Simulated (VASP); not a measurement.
Si: single point with LDA

The system is Si.

```
CELL_PARAMETERS angstrom
-3.23444 3.23444 3.28369
3.23444 -3.23444 3.28369
3.23444 3.23444 -3.28369
ATOMIC_POSITIONS crystal
Si 0.20448 0.20448 0.20448
Si 0.50000 0.00000 0.29552
Si 0.29552 0.50000 0.00000
Si 0.00000 0.29552 0.50000
Si 0.79552 0.79552 0.79552
Si 0.50000 0.00000 0.70448
Si 0.70448 0.50000 0.00000
Si 0.00000 0.70448 0.50000
```

This cell differs from its parent crystal: strain -0.015 along x and y, +0.000 along z.

```yaml
Program: VASP 6.6.1
Task: single point
Functional: LDA
Potentials_or_basis: VASP PAW LDA potentials, release 64 (Si)
Cutoff: 520 eV
k_mesh: 8 × 8 × 8
Occupations: gaussian, width 0.15 eV
Spin: no spin polarisation
Dipole_correction: no
Further_INCAR_settings: ALGO = Fast; EDIFF = 1e-06; NBANDS = 26
```

```json
{"Pressure": "3.5 GPa", "Largest force": "0.192 eV/Å", "Band gap on the k mesh": "zero (bands 16 and 17 overlap by 0.23 eV)"}
```

Forces in eV/Å, atoms in the order of the input:
```
Si   0.124 -0.006  0.147
Si  -0.124  0.006  0.147
Si   0.124  0.006 -0.147
Si  -0.124 -0.006 -0.147
Si  -0.124  0.006 -0.147
Si   0.124 -0.006 -0.147
Si  -0.124 -0.006  0.147
Si   0.124  0.006  0.147
```

Stress tensor (GPa, compression positive):
```
4.26 0.00 0.00
0.00 4.27 0.00
0.00 0.00 1.83
```

Levels at points of the mesh, in eV from the Fermi level:
```tsv
k point	band 12	band 13	band 14	band 15	band 16	band 17	band 18	band 19	band 20	band 21
(0.00, 0.00, 0.00)	-4.35	-4.31	-1.56	-1.42	-0.79	1.52	1.84	1.86	3.77	3.90
(0.50, 0.00, 0.00)	-2.74	-2.17	-2.17	-1.28	-1.28	0.27	0.27	2.12	2.12	2.23
(0.00, 0.50, 0.00)	-2.69	-2.21	-2.21	-1.37	-1.37	0.40	0.40	2.09	2.09	2.19
(0.50, 0.50, 0.00)	-2.72	-2.18	-2.18	-1.38	-1.38	0.35	0.35	2.04	2.04	2.15
(0.50, 0.50, 0.50)	-2.70	-2.70	-0.63	0.20	0.27	0.35	2.86	2.87	2.93	3.06
```

Run time: 9.2 min on 1 thread of Oxide Virtual Turin-like Processor (shared host), peak memory 0.31 GiB.

Caveat: the cell differs from its parent crystal (strain -0.015 along x and y, +0.000 along z); the cell stands under pressure; semilocal functionals underestimate gaps, and a narrow one can read as zero.
